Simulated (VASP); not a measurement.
Input of a VASP 6.6.1 run:

INCAR

```
ALGO = Normal
EDIFF = 1E-6
ENCUT = 520
GGA = PE
GGA_COMPAT = F
ISIF = 2
ISMEAR = -1
LASPH = T
LCHARG = F
LREAL = Auto
LWAVE = F
NBANDS = 204
NELM = 120
PREC = Accurate
SIGMA = 0.01
```

File KPOINTS:

```
k-points
0
Gamma
  1 1 1
```

Contents of POSCAR:

```
In16CO24
1.0
   -5.1442825100      5.1442825100      5.1442825100
    5.1442825100     -5.1442825100      5.1442825100
    5.1442825100      5.1442825100     -5.1442825100
In O C
16 24 1
Direct
    0.2934485999      0.5223017971      0.7606608876
    0.7234334414      0.4631768367      0.2509872849
    0.0137046323      0.5012164466      0.0060637222
    0.0057461852     -0.0008881705      0.5015511872
    0.7627986978      0.2950313279      0.5434059064
    0.2642723251      0.7183225246      0.4592066037
    0.7915109623      0.0423858914      0.7281299176
    0.2158972603      0.9654559193      0.2591567429
    0.5341130653      0.7335392239      0.2794785273
    0.7506589097      0.7626285089      0.0462587347
    0.5045967042      0.0136134631      0.0764062820
    0.4964613617      0.4872590094      0.4965167630
    0.2519641947      0.2103449797      0.9662194855
    0.4773602529      0.2436182301      0.7275897062
    0.9898895502      0.2637268652      0.2344361916
    0.0046041406      0.7473219040      0.7905749717
    0.5400263292      0.7484759036      0.5213003941
    0.7680848578      0.5407405201      0.5352603584
    0.5151733006      0.2252907957      0.9756000939
    0.7785060389      0.7246137810      0.2751983386
    0.2375323473      0.4755700130      0.4892120515
    0.2539288030     -0.0078277194      0.0365904282
    0.4535523653      0.4481016537      0.2228839489
    0.9552831693      0.7225512971      1.0028727019
    0.7617942818      0.2418316835      0.2915527087
    0.9757537597      0.5111969444      0.2410988311
    0.2409489560      0.9592072345      0.5172494891
    0.0412482206      0.2621162421      0.0081021017
    0.0580621300      0.5201694298      0.7695919678
    0.7231603227      0.9903234300      0.9959061327
    0.2797237510      0.7399963926      0.2255664415
    0.9934333875      0.9535057592      0.7254105879
    0.7459118920      0.2854566205      0.7758590226
    0.4416810305      0.8644645762      0.7746376666
    0.2328526860      0.2646308785      0.7401780506
    0.4886018595      0.7546946523      0.0388428317
    0.0083799830      0.0420999429      0.2734270517
    0.7658660838      0.0375357496      0.4800799713
    0.5497907618      0.5305601888      0.7777029143
    0.4652873351      0.2205256025      0.4551737770
    0.6148659203      0.9547657988      0.8328183749
```

Potentials or basis: VASP PAW PBE potentials, release 64 (In_d, O, C).

Run with:

```sh
$ cat potpaw_PBE.64/In_d/POTCAR potpaw_PBE.64/O/POTCAR potpaw_PBE.64/C/POTCAR > POTCAR
$ mpirun -np 1 vasp_gam > vasp.out
```

Predict the largest force.

0.319 eV/Å.

Predict the pressure.

7.4 GPa.

What does it give for the band gap on the k mesh?

2.27 eV.

Forces in eV/Å, atoms in the order of the input:
```
In   0.015 -0.015  0.001
In   0.015  0.006  0.007
In  -0.004 -0.001  0.002
In  -0.008 -0.005  0.007
In  -0.010 -0.003  0.000
In   0.015  0.023 -0.024
In   0.025  0.005 -0.041
In  -0.015 -0.012 -0.010
In  -0.006 -0.012  0.016
In   0.013 -0.006  0.008
In   0.014 -0.003 -0.010
In   0.003  0.011 -0.013
In  -0.016  0.006 -0.007
In  -0.001  0.002 -0.008
In  -0.015 -0.001 -0.011
In  -0.001 -0.002  0.025
O    0.035  0.028  0.002
O   -0.005 -0.010  0.014
O   -0.019  0.003 -0.005
O    0.009  0.016 -0.003
O    0.005  0.008  0.000
O    0.014 -0.018 -0.011
O    0.006  0.000 -0.003
O    0.000  0.007 -0.002
O   -0.005  0.017  0.015
O    0.016 -0.009 -0.002
O    0.007  0.009 -0.007
O   -0.005  0.003 -0.003
O   -0.003  0.009 -0.007
O    0.080  0.251 -0.019
O   -0.014 -0.009  0.028
O    0.001 -0.001  0.001
O    0.008  0.001 -0.013
O    0.015 -0.171 -0.241
O   -0.003 -0.001 -0.010
O   -0.002 -0.005  0.006
O    0.003 -0.012  0.007
O   -0.021 -0.026  0.011
O   -0.012 -0.005  0.015
O   -0.004  0.004  0.003
C   -0.129 -0.081  0.281
```

Caveat: the k points lie up to 0.86 Å⁻¹ apart; spin-orbit coupling is left out, which moves the levels of the heavy elements.

Cost: the PBE single point behind this (41 atoms in its input) took 4.2 min (wall time) on one MPI rank of Intel Xeon Platinum 8488C (Sapphire Rapids). The host was shared with other jobs.
